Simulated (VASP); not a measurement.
**Si11GeO24 (a cell with a defect): single point with LDA**

The system is Si11GeO24 (a cell with a defect).

```
Si O Ge
1.0
    -2.51041    4.34816    5.50927
     5.02082    0.00000    5.50927
     5.02082    8.69631    0.00000
Si O Ge
11 24 1
Cartesian
  3.7550 2.1902 7.2119
  1.3445 6.2748 7.4341
  1.3668 2.2954 0.0171
  1.2804 2.3052 5.5066
  4.9307 4.3194 3.6666
  -0.1939 4.3636 3.6236
  6.3837 6.4149 7.3559
  3.8189 10.7349 7.3841
  3.8393 6.5517 0.0262
  7.3008 8.6092 3.7826
  2.4803 8.7697 3.5597
  4.0039 3.1418 3.0119
  3.8471 3.2739 8.4226
  5.9589 3.6737 4.7819
  0.7219 3.5984 4.7202
  0.2266 1.9008 1.1225
  2.7738 5.7474 6.9066
  3.9800 5.4401 4.2971
  3.9181 5.4514 9.9226
  2.7685 2.7167 6.0295
  0.2998 6.8015 6.2594
  0.7892 5.0466 2.5333
  0.6316 4.9883 8.1387
  6.3623 7.4874 3.0746
  6.5803 7.5228 8.5453
  8.3162 7.9329 4.8638
  3.7507 8.3448 4.4451
  2.8211 6.0427 1.1880
  5.3140 10.6303 6.7472
  6.3805 9.7199 4.5193
  6.4857 9.7796 9.8756
  5.4151 6.9613 6.1972
  2.7784 11.2168 6.2200
  3.0794 9.5170 2.2318
  3.3781 9.2923 7.9849
  3.7126 6.7709 5.5388
```

| Item | Value |
| --- | --- |
| Program | VASP 6.6.1 |
| Task | single point |
| Functional | LDA |
| Potentials or basis | VASP PAW LDA potentials, release 64 (Si, O, Ge_d) |
| Cutoff | 520 eV |
| k mesh | 1 × 1 × 1, shifted |
| Occupations | fermi-dirac, width 0.01 eV |
| Spin | collinear spin |
| Fixed moment | 1 μB |
| Dipole correction | no |
| Charge | -1 |
| Further INCAR settings | LREAL = Auto; ALGO = Normal; EDIFF = 1e-06; NBANDS = 129; NELECT = 203.0 |

| Item | Value |
| --- | --- |
| Largest force | 0.392 eV/Å |
| Net moment | 1.00 μB per cell |
| Site moments | Si +0.00, +0.01 (each value once); O +0.00, +0.17, +0.04, +0.01, +0.16 (each value once); Ge +0.26 μB |
| Valence electrons inside the program's atomic spheres | Si 1.66, 1.64, 1.63, 1.65 (each value once); O 5.20, 5.21, 5.22, 5.07, 5.13, 5.19, 5.08, 5.12 (each value once); Ge 12.39 |

Forces in eV/Å, atoms in the order of the input:
```
Si  -0.028 -0.020 -0.007
Si  -0.120 -0.044  0.063
Si  -0.006 -0.014  0.001
Si   0.004  0.011 -0.003
Si   0.019 -0.015 -0.017
Si  -0.037 -0.016  0.015
Si   0.038 -0.044  0.031
Si   0.037  0.009 -0.004
Si   0.015  0.045 -0.012
Si  -0.048  0.000  0.013
Si  -0.098  0.036 -0.100
O    0.260 -0.034 -0.129
O    0.281  0.005 -0.161
O   -0.203 -0.234 -0.117
O   -0.139 -0.167 -0.097
O   -0.106  0.249 -0.165
O   -0.122  0.318 -0.132
O    0.217  0.061  0.144
O    0.276  0.057  0.088
O   -0.131 -0.275  0.186
O   -0.121 -0.233  0.140
O   -0.149  0.214  0.121
O   -0.050  0.197  0.117
O    0.277 -0.011 -0.131
O    0.238  0.025 -0.193
O   -0.175 -0.233 -0.110
O   -0.279 -0.243  0.047
O   -0.120  0.278 -0.138
O   -0.147  0.166 -0.175
O    0.262  0.053  0.089
O    0.278  0.045  0.102
O   -0.154 -0.204  0.108
O   -0.122 -0.271  0.143
O   -0.015  0.195  0.226
O   -0.181  0.231  0.174
Ge   0.348 -0.136 -0.117
```

Run time: 5.7 min on 1 thread of Oxide Virtual Turin-like Processor, on a shared host, peak memory 0.46 GiB.

Caveat: the k points lie up to 0.92 Å⁻¹ apart, too coarse for converged energies, forces and pressures; the cell carries a net charge on a neutralising background, which shifts energy and pressure; the total moment is fixed, so each spin has its own Fermi level and the state may be an excited one.
